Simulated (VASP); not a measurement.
# Zn (Im-3m) in VASP: notebook

Runs on Zn. Level: PBE. Tasks: single point, relaxation of cell and atoms.

Everything below comes from runs of VASP 6.6.1. Logs are shortened: lines on timing, memory, paths and dates and some standing lists are left out, and cuts for length are marked.

**1. The cell of the first run**

The structure is cubic, space group Im-3m (No. 229). Conventional cell: a = 3.132 Å, b = 3.132 Å, c = 3.132 Å, α = 90.00°, β = 90.00°, γ = 90.00°. Zn (site symmetry m-3m) has 14 Zn at 2.71 to 3.13 Å within 3.6 Å.

This isn't the form of Zn at room conditions, which is hcp.

**2. Single point, PBE**

INCAR

```
SYSTEM = Zn
  PREC = Accurate
  ENCUT = 520
  EDIFF = 1E-7
  ISMEAR = -1
  SIGMA = 0.1
  LREAL = .False.
  LASPH = .True.
  NELM = 100
  ALGO = Normal
  ISIF = 2
  LWAVE = .False.
  LCHARG = .False.
  GGA = PE
  NBANDS = 12
```

KPOINTS

```
Automatic mesh
0
Gamma
  21 21 21
  0 0 0
```

POSCAR

```
Zn
1.0
    1.5662368041      1.5662368041      1.5662368041
   -1.5662368041      1.5662368041      1.5662368041
   -1.5662368041     -1.5662368041      1.5662368041
Zn
1
Direct
    0.0000000000      0.0000000000      0.0000000000
```

Potentials or basis: VASP PAW PBE potentials, release 64 (Zn).

Launch:

```sh
> cat potpaw_PBE.64/Zn/POTCAR > POTCAR
> mpirun -np 1 vasp_std > vasp.out
```

OUTCAR:

```text
SYSTEM = Zn
   PREC = Accurate
   ENCUT = 520
   EDIFF = 1E-7
   ISMEAR = -1
   LREAL = .False.
   LASPH = .True.
   NELM = 100
   ISIF = 2
   GGA = PE

 ion  position               nearest neighbor table
   1  0.000  0.000  0.000-

  LATTYP: Found a body centered cubic cell.
 ALAT       =     3.1324736082

  Lattice vectors:

 A1 = (   1.5662368041,  -1.5662368041,  -1.5662368041)
 A2 = (   1.5662368041,   1.5662368041,   1.5662368041)
 A3 = (  -1.5662368041,  -1.5662368041,   1.5662368041)

Analysis of symmetry for initial positions (statically):
=====================================================================
 Subroutine PRICEL returns:
 Original cell was already a primitive cell.

 Routine SETGRP: Setting up the symmetry group for a
 body centered cubic supercell.

 Subroutine GETGRP returns: Found 48 space group operations
 (whereof 48 operations were pure point group operations)
 out of a pool of 48 trial point group operations.

The static configuration has the point symmetry O_h .

Analysis of symmetry for dynamics (positions and initial velocities):
=====================================================================
 Subroutine PRICEL returns:
 Original cell was already a primitive cell.

 Routine SETGRP: Setting up the symmetry group for a
 body centered cubic supercell.

 Subroutine GETGRP returns: Found 48 space group operations
 (whereof 48 operations were pure point group operations)
 out of a pool of 48 trial point group operations.

The dynamic configuration has the point symmetry O_h .

 Subroutine INISYM returns: Found 48 space group operations
 (whereof 48 operations are pure point group operations),
 and found     1 'primitive' translations

----------------------------------------------------------------------------------------

                                     Primitive cell

  volume of cell :      15.3685

  direct lattice vectors                    reciprocal lattice vectors
     1.566236804  1.566236804  1.566236804     0.319236528  0.000000000  0.319236528
    -1.566236804  1.566236804  1.566236804    -0.319236528  0.319236528  0.000000000
    -1.566236804 -1.566236804  1.566236804     0.000000000 -0.319236528  0.319236528

  length of vectors
     2.712801721  2.712801721  2.712801721     0.451468628  0.451468628  0.451468628

  position of ions in fractional coordinates (direct lattice)
     0.000000000  0.000000000  0.000000000

  ion indices of the primitive-cell ions
   primitive index   ion index
                 1           1

----------------------------------------------------------------------------------------

 KPOINTS: Automatic mesh

Automatic generation of k-mesh.
 Grid dimensions read from file:
 generate k-points for:   21   21   21

 Generating k-lattice:

  Cartesian coordinates                     Fractional coordinates (reciprocal lattice)
     0.015201739  0.000000000  0.015201739     0.047619048  0.000000000  0.000000000
    -0.015201739  0.015201739  0.000000000     0.000000000  0.047619048  0.000000000
     0.000000000 -0.015201739  0.015201739     0.000000000  0.000000000  0.047619048

  Length of vectors
     0.021498506  0.021498506  0.021498506

  Shift w.r.t. Gamma in fractional coordinates (k-lattice)
     0.000000000  0.000000000  0.000000000

 Subroutine IBZKPT returns following result:
 ===========================================

 Found    286 irreducible k-points:

 Following reciprocal coordinates:
            Coordinates               Weight
  0.000000  0.000000  0.000000      1.000000
  0.047619  0.000000  0.000000     12.000000
  0.095238  0.000000  0.000000     12.000000
  0.142857  0.000000  0.000000     12.000000
  0.190476  0.000000  0.000000     12.000000
  0.238095  0.000000  0.000000     12.000000
[... 16 lines left out ...]
  0.238095  0.095238  0.000000     48.000000
  0.285714  0.095238  0.000000     48.000000
 [... further k-points ...]
   k-points           NKPTS =    286   k-points in BZ     NKDIM =    286   number of bands    NBANDS=     12
   number of dos      NEDOS =    301   number of ions     NIONS =      1
   total plane-waves  NPLWV =   8000
   dimension x,y,z NGX =    20 NGY =   20 NGZ =   20
   dimension x,y,z NGXF=    40 NGYF=   40 NGZF=   40
   ions per type =               1
   NGX,Y,Z   is equivalent  to a cutoff of  12.26, 12.26, 12.26 a.u.
   NGXF,Y,Z  is equivalent  to a cutoff of  24.51, 24.51, 24.51 a.u.
 SYSTEM =  Zn
   PREC   = accura    normal or accurate (medium, high low for compatibility)
   ISTART =      0    job   : 0-new  1-cont  2-samecut
   ICHARG =      2    charge: 1-file 2-atom 10-const
   ISPIN  =      1    spin polarized calculation?
   LNONCOLLINEAR =      F non collinear calculations
   LSORBIT =      F    spin-orbit coupling
   LASPH  =      T    aspherical Exc in radial PAW
   ENCUT  =  520.0 eV  38.22 Ry    6.18 a.u.   5.04  5.04  5.04*2*pi/ulx,y,z
   NELM   =    100;   NELMIN=  2; NELMDL= -5     # of ELM steps
   EDIFF  = 0.1E-06   stopping-criterion for ELM
   LREAL  =      F    real-space projection
   EDIFFG = 0.1E-05   stopping-criterion for IOM
   NSW    =      0    number of steps for IOM
   IBRION =     -1    ionic relax: 0-MD 1-quasi-New 2-CG
   NFREE  =      0    steps in history (QN), initial steepest desc. (CG)
   ISIF   =      2    stress and relaxation
   ISYM   =      2    0-nonsym 1-usesym 2-fastsym
   POTIM  = 0.5000    time-step for ionic-motion
   TEBEG  =    0.0;   TEEND  =   0.0 temperature during run
   PSTRESS=    0.0 pullay stress
   NELECT =      12.0000    total number of electrons
   NUPDOWN=      -1.0000    fix difference up-down
   EMIN   =  10.00;   EMAX   =-10.00  energy-range for DOS
   EFERMI =   0.00;   METHOD = LEGACY
   ISMEAR =    -1;   SIGMA  =   0.10  broadening in eV -4-tet -1-fermi 0-gaus
   EFERMI_NEDOS =   21; number of points for ismear=-14 and -15
   IALGO  =     38    algorithm
   IMIX   =      4    mixing-type and parameters
     AMIX     =   0.40;   BMIX     =  1.00
     AMIX_MAG =   1.60;   BMIX_MAG =  1.00
  volume/ion in A,a.u.               =      15.37       103.71
  Fermi-wavevector in a.u.,A,eV,Ry     =   1.507502  2.848765 30.920077  2.272562
  Thomas-Fermi vector in A             =   2.618079
   LORBIT       =      0    0 simple, 1 ext, 2 COOP (PROOUT), +10 PAW based schemes
   GGA     = PE    functional components
   LHFCALC =     F    Hartree Fock is set to
   AEXX    =    0.0000 exact exchange contribution
   IVDW    =     0    specifies the selected vdW correction
   LEPSILON=     F    determine dielectric tensor
   LRPA    =     F    only Hartree local field effects (RPA)
 non-spin polarized calculation
  energy-cutoff  :      520.00
  volume of cell :       15.37
 maximum number of plane-waves:       427
   NGX =  9   NGY =  9   NGZ =  9

 number of electron      12.0000024 magnetization

 Free energy of the ion-electron system (eV)
  ---------------------------------------------------
  ext. energy  EPLUGINS =         0.00000000
  ---------------------------------------------------
  free energy    TOTEN  =        -1.02821745 eV

  energy without entropy =       -1.01717194  energy(sigma->0) =       -1.02269469

 E-fermi :   3.1391     XC(G=0): -11.5117

 val. band max:        3.1331638329   @ k =  -0.4762   0.3810   0.2381
 cond. band min:       3.1610520610   @ k =   0.4762   0.0476   0.0000
 fundamental gap:      0.0278882282
 Fermi energy:         3.1390526860

 k-point     1 :       0.0000    0.0000    0.0000
  band No.  band energies     occupation
      1      -7.2536      2.00000
      2      -4.6446      2.00000
      3      -4.6446      2.00000
      4      -4.6446      2.00000
      5      -4.1434      2.00000
      6      -4.1434      2.00000
      7      22.1770      0.00000
      8      22.1770      0.00000
      9      22.1771      0.00000
     10      23.8852      0.00000
     11      23.8852      0.00000
     12      23.8852      0.00000

 k-point     2 :       0.0476    0.0000    0.0000
  band No.  band energies     occupation
      1      -7.1816      2.00000
      2      -4.6514      2.00000
      3      -4.6430      2.00000
      4      -4.6276      2.00000
      5      -4.1500      2.00000
      6      -4.1430      2.00000
      7      21.0868      0.00000
      8      21.5885      0.00000
      9      21.8521      0.00000
     10      23.0354      0.00000
     11      23.2585      0.00000
     12      23.6715      0.00000

 k-point     3 :       0.0952    0.0000    0.0000
  band No.  band energies     occupation
      1      -6.9680      2.00000
      2      -4.6711      2.00000
      3      -4.6378      2.00000
      4      -4.5778      2.00000
      5      -4.1672      2.00000
      6      -4.1417      2.00000
      7      18.7964      0.00000
      8      20.4640      0.00000
      9      20.9940      0.00000
     10      22.3151      0.00000
     11      22.4169      0.00000
     12      23.6873      0.00000
[... 286 lines left out ...]
 k-point    23 :       0.2381    0.0952    0.0000
  band No.  band energies     occupation
      1      -5.9793      2.00000
      2      -4.7251      2.00000
      3      -4.6616      2.00000
      4      -4.2942      2.00000
      5      -4.2248      2.00000
      6      -4.1130      2.00000
      7      14.1768      0.00000
      8      15.5672      0.00000
      9      18.0901      0.00000
     10      21.8316      0.00000
     11      22.8693      0.00000
     12      24.4186      0.00000

 k-point    24 :       0.2857    0.0952    0.0000
  band No.  band energies     occupation
      1      -5.5277      2.00000
      2      -4.7677      2.00000
      3      -4.5930      2.00000
      4      -4.2338      2.00000
      5      -4.1556      2.00000
      6      -4.0223      2.00000
      7      11.9236      0.00000
      8      14.6955      0.00000
      9      17.2414      0.00000
     10      21.2577      0.00000
     11      23.0733      0.00000
     12      24.4287      0.00000

 [... further k-points ...]

------------------------ aborting loop because EDIFF is reached ----------------------------------------

  FORCE on cell =-STRESS in cart. coord.  units (eV):
  Direction    XX          YY          ZZ          XY          YZ          ZX
  --------------------------------------------------------------------------------------
  -------------------------------------------------------------------------------------
  Total        0.0282311      0.0282311      0.0282311      0.0000000     -0.0000000      0.0000000
  in kB        2.9431067      2.9431067      2.9431067      0.0000000     -0.0000000      0.0000000
  external PRESSURE =       2.9431067 kB  Pullay stress =       0.0000000 kB

 VOLUME and BASIS-vectors are now :
 -----------------------------------------------------------------------------
  energy-cutoff  :      520.00
  volume of cell :       15.37
      direct lattice vectors                 reciprocal lattice vectors
     1.566236804  1.566236804  1.566236804     0.319236528  0.000000000  0.319236528
    -1.566236804  1.566236804  1.566236804    -0.319236528  0.319236528  0.000000000
    -1.566236804 -1.566236804  1.566236804     0.000000000 -0.319236528  0.319236528

 POSITION                                       TOTAL-FORCE (eV/Angst)
 -----------------------------------------------------------------------------------
      0.00000      0.00000      0.00000         0.000000      0.000000     -0.000000
 -----------------------------------------------------------------------------------
    total drift:                                0.000000     -0.000000     -0.000000

  FREE ENERGIE OF THE ION-ELECTRON SYSTEM (eV)
  ---------------------------------------------------
  free  energy   TOTEN  =        -1.0282174504 eV

  energy  without entropy=       -1.0171719394  energy(sigma->0) =       -1.02269469
```

It took 78 s on 1 thread of AMD EPYC 7R43 (Zen 3), shared host; peak memory 0.12 GiB.

Results:

* Free energy: -1.0282 eV
* Pressure: 0.3 GPa
* Band gap on the k mesh: zero (bands 6 and 7 overlap by 4.72 eV)

**3. Relaxation of cell and atoms, PBE**

This run uses another cell than the first one, of 15.33 Å³/atom.

INCAR

```
SYSTEM = Zn
ALGO = Normal ; EDIFF = 1E-6
EDIFFG = -0.01 ; ENCUT = 600
GGA = PE ; IBRION = 2
ISIF = 3 ; ISMEAR = -1
LASPH = .TRUE. ; LCHARG = .FALSE.
LREAL = .FALSE. ; LWAVE = .FALSE.
NELM = 100 ; NSW = 80
PREC = Accurate ; SIGMA = 0.1
```

KPOINTS

```
k-points
0
G
  21 21 21
  0 0 0
```

POSCAR

```
Zn
1.0
    1.5650000000      1.5650000000      1.5650000000
   -1.5650000000      1.5650000000      1.5650000000
   -1.5650000000     -1.5650000000      1.5650000000
Zn
1
Direct
    0.0000000000      0.0000000000      0.0000000000
```

Potentials or basis: VASP PAW PBE potentials, release 64 (Zn).

Launch:

```sh
> cat potpaw_PBE.64/Zn/POTCAR > POTCAR
> mpirun -np 1 vasp_std > vasp.out
```

Wall time 88 s (1 thread of AMD EPYC 7R43 (Zen 3), shared host); peak memory 0.15 GiB.

The run converged. Its results:

| Property | Result |
| --- | --- |
| Free energy | -1.0280 eV |
| Relaxed volume | 15.43 Å³/atom |
| Relaxed cell | a = 2.716 Å, b = 2.716 Å, c = 2.716 Å, α = 70.53°, β = 109.47°, γ = 70.53° |
| Space group after relaxing (to 0.1 Å) | Im-3m (No. 229) |
| Energy gained by relaxing | 0.1 meV/atom |
| Ionic steps | 2 |
| Pressure after relaxing | 0.0 GPa |
| Band gap on the k mesh | zero (bands 6 and 7 overlap by 4.72 eV) |

Step by step:
| step | energy change (eV) | largest force (eV/Å) | pressure (GPa) | volume (Å³) |
| --- | --- | --- | --- | --- |
| 1 | 0.0000 | 0.0000 | 0.44 | 15.33 |
| 2 | -0.0001 | 0.0000 | -0.01 | 15.43 |

Final structure:
```
Zn
1.0
     1.56819    1.56819    1.56819
    -1.56819    1.56819    1.56819
    -1.56819   -1.56819    1.56819
Zn
1
Direct
  0.00000 0.00000 0.00000
```

Levels at points of the mesh, in eV from the Fermi level:
```csv
k point,band 2,band 3,band 4,band 5,band 6,band 7,band 8,band 9,band 10
"(0.00, 0.00, 0.00)",-7.77,-7.77,-7.77,-7.27,-7.27,18.98,18.98,18.98,20.72
```

The gap in the log of VASP goes by the Fermi energy; the results here count the filled bands.